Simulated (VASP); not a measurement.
# ScB2Sb3 (Pm) in VASP: notebook

The runs below take ScB2Sb3 through single point, with PBE.

Program: VASP 6.6.1. These are calculated values, not measurements. Logs are shortened: lines on timing, memory, paths and dates and some standing lists are left out, and cuts for length are marked.

### Step 1. The cell of the first run

The structure is monoclinic, space group Pm (No. 6). The conventional cell has a = 4.949 Å, b = 3.625 Å, c = 12.658 Å, α = 90.00°, β = 90.82°, γ = 90.00°. Within 3.4 Å of Sc (site symmetry m) lie 3 B at 2.59 to 2.75 Å and 8 Sb at 2.97 to 3.32 Å. Within 3.7 Å of Sc (site symmetry m) lie 4 B at 2.40 to 3.46 Å and 7 Sb at 2.98 to 3.20 Å and 2 Sc at 3.62 Å. B (site symmetry m) has 5 Sb at 2.38 to 2.63 Å and 2 Sc at 2.59 to 2.70 Å within 3.1 Å. B (site symmetry m) has 5 Sb at 2.31 to 2.66 Å and 1 Sc at 2.40 Å within 3.1 Å. Within 3.4 Å of B (site symmetry m) lie 6 Sb at 2.46 to 2.77 Å and 1 Sc at 2.75 Å and 2 B at 3.28 to 3.39 Å. Within 3.7 Å of B (site symmetry m) lie 6 Sb at 2.49 to 2.73 Å and 2 Sc at 2.72 to 3.46 Å and 4 B at 3.42 to 3.62 Å. Sb (site symmetry m) has 3 B at 2.38 to 2.73 Å and 2 Sc at 2.98 to 3.32 Å and 4 Sb at 3.11 to 3.20 Å within 3.4 Å. Within 3.3 Å of Sb (site symmetry m) lie 3 B at 2.31 to 2.77 Å and 4 Sb at 3.19 to 3.23 Å and 1 Sc at 3.23 Å.

### Step 2. Single point, PBE

Input file INCAR:

```
PREC = Accurate
ENCUT = 520
EDIFF = 1E-7
ISMEAR = 0
SIGMA = 0.1
LREAL = F
LASPH = T
NELM = 100
ALGO = Fast
ISIF = 2
LWAVE = F
LCHARG = F
GGA = PE
NBANDS = 44
```

Input file KPOINTS:

```
Automatic mesh
0
Gamma
  4 6 2
```

Input file POSCAR:

```
ScB2Sb3
1.0
    4.9489188314      0.0000000000      0.0000000000
    0.0000000000      3.6249459887      0.0000000000
   -0.1803953689      0.0000000000     12.6564394987
Sc B Sb
2 4 6
Direct
    0.2146934940      0.0000000000      0.2105797422
    0.8235037639      0.0000000000      0.7394983674
    0.7003453124      0.0000000000      0.1360236517
    0.2070067470      0.0000000000      0.6261639526
    0.9147735046      0.0000000000      0.3919101337
    0.4222155730      0.0000000000      0.8844530379
    0.9297315407      0.0000000000      0.9717498612
    0.3840638095      0.0000000000      0.4581595785
    0.7610030986      0.5000000000      0.2639919094
    0.3304014842      0.5000000000      0.7541175617
    0.4213822552      0.5000000000      0.0302657211
    0.8908794169      0.5000000000      0.5330864824
```

Potentials or basis: VASP PAW PBE potentials, release 64 (Sc_sv, B, Sb).

Started as:

```sh
$ cat potpaw_PBE.64/Sc_sv/POTCAR potpaw_PBE.64/B/POTCAR potpaw_PBE.64/Sb/POTCAR > POTCAR
$ mpirun -np 1 vasp_std > vasp.out
```

OUTCAR:

```text
PREC = Accurate
   ENCUT = 520
   EDIFF = 1E-7
   ISMEAR = 0
   LREAL = F
   LASPH = T
   NELM = 100
   ISIF = 2
   GGA = PE

 ion  position               nearest neighbor table
   1  0.215  0.000  0.211-   3 2.59   3 2.70   5 2.75   9 2.97   9 2.97  11 3.10  11 3.10   8 3.23
                             9 3.32   9 3.32   7 3.32
   2  0.824  0.000  0.739-   4 2.40   6 2.72   7 2.98  10 3.05  10 3.05  10 3.10  10 3.10  12 3.20
                            12 3.20
   3  0.700  0.000  0.136-   7 2.38   9 2.45   9 2.45   1 2.59  11 2.63  11 2.63   1 2.70
   4  0.207  0.000  0.626-   8 2.31   2 2.40  10 2.50  10 2.50  12 2.66  12 2.66
   5  0.915  0.000  0.392-   8 2.46   9 2.54   9 2.54  12 2.55  12 2.55   1 2.75   8 2.77
   6  0.422  0.000  0.884-  10 2.49  10 2.49  11 2.59  11 2.59   7 2.69   2 2.72   7 2.73
   7  0.930  0.000  0.972-   3 2.38   6 2.69   6 2.73   2 2.98  11 3.11  11 3.11  11 3.20  11 3.20
                             1 3.32
   8  0.384  0.000  0.458-   4 2.31   5 2.46   5 2.77  12 3.19  12 3.19  12 3.23  12 3.23   1 3.23
                             9 3.60   9 3.60
   9  0.761  0.500  0.264-   3 2.45   3 2.45   5 2.54   5 2.54   1 2.97   1 2.97   1 3.32   1 3.32
                            11 3.38  12 3.46   8 3.60   8 3.60
  10  0.330  0.500  0.754-   6 2.49   6 2.49   4 2.50   4 2.50   2 3.05   2 3.05   2 3.10   2 3.10
                            11 3.52  12 3.52
  11  0.421  0.500  0.030-   6 2.59   6 2.59   3 2.63   3 2.63   1 3.10   1 3.10   7 3.11   7 3.11
                             7 3.20   7 3.20   9 3.38  10 3.52
  12  0.891  0.500  0.533-   5 2.55   5 2.55   4 2.66   4 2.66   8 3.19   8 3.19   2 3.20   2 3.20
                             8 3.23   8 3.23   9 3.46  10 3.52

  LATTYP: Found a simple monoclinic cell.
 ALAT       =     4.9489188314
 B/A-ratio  =     0.7324723060
 C/A-ratio  =     2.5576748123
 COS(beta)  =    -0.0142518002

  Lattice vectors:

 A1 = (   4.9489188314,   0.0000000000,   0.0000000000)
 A2 = (   0.0000000000,   3.6249459887,   0.0000000000)
 A3 = (  -0.1803953689,   0.0000000000,  12.6564394987)

Analysis of symmetry for initial positions (statically):
=====================================================================
 Subroutine PRICEL returns:
 Original cell was already a primitive cell.

 Routine SETGRP: Setting up the symmetry group for a
 simple monoclinic supercell.

 Subroutine GETGRP returns: Found  2 space group operations
 (whereof  2 operations were pure point group operations)
 out of a pool of  4 trial point group operations.

The static configuration has the point symmetry C_1h.

Analysis of symmetry for dynamics (positions and initial velocities):
=====================================================================
 Subroutine PRICEL returns:
 Original cell was already a primitive cell.

 Routine SETGRP: Setting up the symmetry group for a
 simple monoclinic supercell.

 Subroutine GETGRP returns: Found  2 space group operations
 (whereof  2 operations were pure point group operations)
 out of a pool of  4 trial point group operations.

The dynamic configuration has the point symmetry C_1h.

 Subroutine INISYM returns: Found  2 space group operations
 (whereof  2 operations are pure point group operations),
 and found     1 'primitive' translations

----------------------------------------------------------------------------------------

                                     Primitive cell

  volume of cell :     227.0510

  direct lattice vectors                    reciprocal lattice vectors
     4.948918831  0.000000000  0.000000000     0.202064336  0.000000000  0.002880073
     0.000000000  3.624945989  0.000000000     0.000000000  0.275866179  0.000000000
    -0.180395369  0.000000000 12.656439499     0.000000000  0.000000000  0.079011163

  length of vectors
     4.948918831  3.624945989 12.657725043     0.202084861  0.275866179  0.079011163

  position of ions in fractional coordinates (direct lattice)
     0.214693494  0.000000000  0.210579742
     0.823503764  0.000000000  0.739498367
     0.700345312  0.000000000  0.136023652
     0.207006747  0.000000000  0.626163953
     0.914773505  0.000000000  0.391910134
[... 28 lines left out ...]
 Grid dimensions read from file:
 generate k-points for:    4    6    2

 Generating k-lattice:

  Cartesian coordinates                     Fractional coordinates (reciprocal lattice)
     0.050516084  0.000000000  0.000720018     0.250000000  0.000000000  0.000000000
     0.000000000  0.045977697  0.000000000     0.000000000  0.166666667  0.000000000
     0.000000000  0.000000000  0.039505581     0.000000000  0.000000000  0.500000000

  Length of vectors
     0.050521215  0.045977697  0.039505581

  Shift w.r.t. Gamma in fractional coordinates (k-lattice)
     0.000000000  0.000000000  0.000000000

 Subroutine IBZKPT returns following result:
 ===========================================

 Found     24 irreducible k-points:

 Following reciprocal coordinates:
            Coordinates               Weight
  0.000000  0.000000  0.000000      1.000000
  0.250000  0.000000  0.000000      2.000000
  0.500000  0.000000  0.000000      1.000000
  0.000000  0.166667  0.000000      2.000000
  0.250000  0.166667  0.000000      4.000000
  0.500000  0.166667  0.000000      2.000000
[... 16 lines left out ...]
  0.250000  0.500000  0.500000      2.000000
  0.500000  0.500000  0.500000      1.000000
   k-points           NKPTS =     24   k-points in BZ     NKDIM =     24   number of bands    NBANDS=     44
   number of dos      NEDOS =    301   number of ions     NIONS =     12
   total plane-waves  NPLWV = 107520
   dimension x,y,z NGX =    40 NGY =   28 NGZ =   96
   dimension x,y,z NGXF=    80 NGYF=   56 NGZF=  192
   ions per type =               2   4   6
   NGX,Y,Z   is equivalent  to a cutoff of  13.44, 12.84, 12.61 a.u.
   NGXF,Y,Z  is equivalent  to a cutoff of  26.87, 25.68, 25.22 a.u.
 SYSTEM =  unknown system
   PREC   = accura    normal or accurate (medium, high low for compatibility)
   ISTART =      0    job   : 0-new  1-cont  2-samecut
   ICHARG =      2    charge: 1-file 2-atom 10-const
   ISPIN  =      1    spin polarized calculation?
   LNONCOLLINEAR =      F non collinear calculations
   LSORBIT =      F    spin-orbit coupling
   LASPH  =      T    aspherical Exc in radial PAW
   ENCUT  =  520.0 eV  38.22 Ry    6.18 a.u.   9.20  6.74 23.53*2*pi/ulx,y,z
   NELM   =    100;   NELMIN=  2; NELMDL= -5     # of ELM steps
   EDIFF  = 0.1E-06   stopping-criterion for ELM
   LREAL  =      F    real-space projection
   EDIFFG = 0.1E-05   stopping-criterion for IOM
   NSW    =      0    number of steps for IOM
   IBRION =     -1    ionic relax: 0-MD 1-quasi-New 2-CG
   NFREE  =      0    steps in history (QN), initial steepest desc. (CG)
   ISIF   =      2    stress and relaxation
   ISYM   =      2    0-nonsym 1-usesym 2-fastsym
   POTIM  = 0.5000    time-step for ionic-motion
   TEBEG  =    0.0;   TEEND  =   0.0 temperature during run
   PSTRESS=    0.0 pullay stress
   NELECT =      64.0000    total number of electrons
   NUPDOWN=      -1.0000    fix difference up-down
   EMIN   =  10.00;   EMAX   =-10.00  energy-range for DOS
   EFERMI =   0.00;   METHOD = LEGACY
   ISMEAR =     0;   SIGMA  =   0.10  broadening in eV -4-tet -1-fermi 0-gaus
   EFERMI_NEDOS =   21; number of points for ismear=-14 and -15
   IALGO  =     68    algorithm
   IMIX   =      4    mixing-type and parameters
     AMIX     =   0.40;   BMIX     =  1.00
     AMIX_MAG =   1.60;   BMIX_MAG =  1.00
  volume/ion in A,a.u.               =      18.92       127.68
  Fermi-wavevector in a.u.,A,eV,Ry     =   1.073397  2.028426 15.676374  1.152181
  Thomas-Fermi vector in A             =   2.209195
   LORBIT       =      0    0 simple, 1 ext, 2 COOP (PROOUT), +10 PAW based schemes
   GGA     = PE    functional components
   LHFCALC =     F    Hartree Fock is set to
   AEXX    =    0.0000 exact exchange contribution
   IVDW    =     0    specifies the selected vdW correction
   LEPSILON=     F    determine dielectric tensor
   LRPA    =     F    only Hartree local field effects (RPA)
 non-spin polarized calculation
 RMM-DIIS sequential band-by-band and
 Gauss-broadening in eV      SIGMA  =   0.10
  energy-cutoff  :      520.00
  volume of cell :      227.05
 maximum number of plane-waves:      6147
 NGX is ok and might be reduce to    40
   NGX = 19   NGY = 13   NGZ = 47

 number of electron      63.9999996 magnetization

 Free energy of the ion-electron system (eV)
  ---------------------------------------------------
  ext. energy  EPLUGINS =         0.00000000
  ---------------------------------------------------
  free energy    TOTEN  =       -58.94016930 eV

  energy without entropy =      -58.91195483  energy(sigma->0) =      -58.92606207

 E-fermi :   8.0379     XC(G=0): -10.5834

 val. band max:        8.0325366201   @ k =   0.2500   0.5000   0.0000
 cond. band min:       8.0634727866   @ k =   0.2500   0.0000   0.5000
 fundamental gap:      0.0309361666
 Fermi energy:         8.0378607846

 k-point     1 :       0.0000    0.0000    0.0000
  band No.  band energies     occupation
      1     -41.8746      2.00000
      2     -41.8262      2.00000
      3     -20.6491      2.00000
      4     -20.5767      2.00000
      5     -20.4821      2.00000
      6     -20.4330      2.00000
[... 1117 lines left out ...]
     43      10.7859      0.00000
     44      11.3877      0.00000

------------------------ aborting loop because EDIFF is reached ----------------------------------------

  FORCE on cell =-STRESS in cart. coord.  units (eV):
  Direction    XX          YY          ZZ          XY          YZ          ZX
  --------------------------------------------------------------------------------------
  -------------------------------------------------------------------------------------
  Total        0.2605699     -0.2467012      0.7451152      0.0000000      0.0000000     -0.4066229
  in kB        1.8387020     -1.7408383      5.2578792      0.0000000      0.0000000     -2.8693202
  external PRESSURE =       1.7852476 kB  Pullay stress =       0.0000000 kB

 VOLUME and BASIS-vectors are now :
 -----------------------------------------------------------------------------
  energy-cutoff  :      520.00
  volume of cell :      227.05
      direct lattice vectors                 reciprocal lattice vectors
     4.948918831  0.000000000  0.000000000     0.202064336  0.000000000  0.002880073
     0.000000000  3.624945989  0.000000000     0.000000000  0.275866179  0.000000000
    -0.180395369  0.000000000 12.656439499     0.000000000  0.000000000  0.079011163

 POSITION                                       TOTAL-FORCE (eV/Angst)
 -----------------------------------------------------------------------------------
      1.02451      0.00000      2.66519         0.078772      0.000000      0.084898
      3.94205      0.00000      9.35942        -0.171962      0.000000     -0.054471
      3.44141      0.00000      1.72158         0.020965      0.000000      0.000786
      0.91150      0.00000      7.92501         0.141608      0.000000      0.033751
      4.45644      0.00000      4.96019         0.025908      0.000000      0.086803
      1.92996      0.00000     11.19403         0.089206      0.000000      0.142446
      4.42587      0.00000     12.29889        -0.164303      0.000000     -0.049611
      1.81805      0.00000      5.79867         0.049553      0.000000     -0.031157
      3.71852      1.81247      3.34120        -0.020341      0.000000     -0.090278
      1.49909      1.81247      9.54444        -0.057327      0.000000     -0.069249
      2.07993      1.81247      0.38306         0.004184      0.000000     -0.007528
      4.31272      1.81247      6.74698         0.003737      0.000000     -0.046390
 -----------------------------------------------------------------------------------
    total drift:                                0.000135      0.000000     -0.000365

  FREE ENERGIE OF THE ION-ELECTRON SYSTEM (eV)
  ---------------------------------------------------
  free  energy   TOTEN  =       -58.9401693027 eV

  energy  without entropy=      -58.9119548335  energy(sigma->0) =      -58.92606207
```

It took 16 min on 1 thread of Oxide Virtual Turin-like, shared host; peak memory 0.41 GiB.

Results:

```
Free energy            : -58.9402 eV
Pressure               : 0.2 GPa
Largest force          : 0.180 eV/Å
Band gap on the k mesh : zero (bands 32 and 33 overlap by 2.16 eV)
```

Forces on the atoms (eV/Å):
```
Sc   0.079  0.000  0.085
Sc  -0.172  0.000 -0.054
B    0.021  0.000  0.001
B    0.142  0.000  0.034
B    0.026  0.000  0.087
B    0.089  0.000  0.142
Sb  -0.164  0.000 -0.050
Sb   0.050  0.000 -0.031
Sb  -0.020  0.000 -0.090
Sb  -0.057  0.000 -0.069
Sb   0.004  0.000 -0.008
Sb   0.004  0.000 -0.046
```

Caveat: spin-orbit coupling is left out, which moves the levels of the heavy elements.

(Part 1 of 2 ends here.)

The gap in the log of VASP goes by the Fermi energy; the results here count the filled bands.